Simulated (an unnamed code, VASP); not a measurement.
## IrSe: VASP beside the unnamed code

The input INCAR:

```
SYSTEM = IrSe
PREC = Accurate
ENCUT = 520
EDIFF = 1E-7
ISMEAR = 0
SIGMA = 0.05
LREAL = .FALSE.
LASPH = .TRUE.
NELM = 60
ALGO = Normal
ISIF = 2
LWAVE = .FALSE.
LCHARG = .FALSE.
GGA = PE
NBANDS = 14
```

KPOINTS

```
Automatic mesh
0
G
  10 10 10
  0 0 0
```

The input POSCAR:

```
IrSe
1.0
    0.0000000000      2.7820649878      2.7820649878
    2.7820649878      0.0000000000      2.7820649878
    2.7820649878      2.7820649878      0.0000000000
Ir Se
1 1
Direct
   -0.0089861308      0.0089861308      0.0089861308
    0.2500000000      0.2500000000      0.2500000000
```

Input for the unnamed code:

```yaml
crystal:
  lattice:
    - [0.0, 2.7820649878, 2.7820649878]
    - [2.7820649878, 0.0, 2.7820649878]
    - [2.7820649878, 2.7820649878, 0.0]
  atoms:
    - { symbol: Ir, position: [-0.0089861308, 0.0089861308, 0.0089861308] }
    - { symbol: Se, position: [0.25, 0.25, 0.25] }
basis:
  ecutwfc: 420
  ecutrho_ratio: 4
kpoints:
  mp_grid: { grid: [10, 10, 10] }
hamiltonian:
  xc: pbe
scf:
  occupations: { method: gaussian, width: 0.05 }
output:
  forces: true
  stress: true
  eigenvalues: true
```

Alike in both runs: task single point; functional PBE; k mesh 10 × 10 × 10; occupations gaussian, width 0.05 eV; no spin polarisation.

|  | VASP | unnamed code |
| --- | --- | --- |
| version | VASP 6.6.1 | unnamed code |
| potentials or method | VASP PAW PBE potentials, release 64 (Ir, Se), cutoff 520 eV | scalar-relativistic, plane waves, PAW |
| valence electrons in the cell | 15 | 33 |

The unnamed code gave:

* gap on the k mesh at the Fermi level (eV): none
* pressure (GPa): 0.2
* traceless stress, the component that is largest in VASP (GPa): 2.34
* rms of the force components (eV/Å): 0.332

Task: Which values does VASP return?

Result: gap on the k mesh at the Fermi level (eV): none; pressure (GPa): 0.6; traceless stress, the component that is largest in VASP (GPa): 2.44; rms of the force components (eV/Å): 0.340.

Atom by atom the forces differ by 0.008 eV/Å (rms over components). A gap of «none» marks a metal or a gap that the smearing closes. With one functional, cell and mesh, what is left measures potentials, basis and numerics. VASP's potentials hold 15 valence electrons a cell and the unnamed code's 33, so a difference there can come from the potentials and not from the codes.

Neither program's run includes spin-orbit coupling.

Cost of the runs:

|  | VASP | unnamed code |
| --- | --- | --- |
| wall time | not given | 5.9 s |
| run on | 1 core | 2 threads |
| processor | Intel Xeon 6975P-C (Granite Rapids) | Arm Neoverse V2 |
| launch command | `mpirun -np 1 vasp_std > vasp.out` | `dft run input.yaml --threads 2 --pin off --max-ram 2662MiB --backend cpu --events-out ev --progress --plain --runs-dir out` |

Each time is that of a single run on a host shared with other jobs, which can slow it. A time includes anything else that the run computed. The unnamed code was a development build.
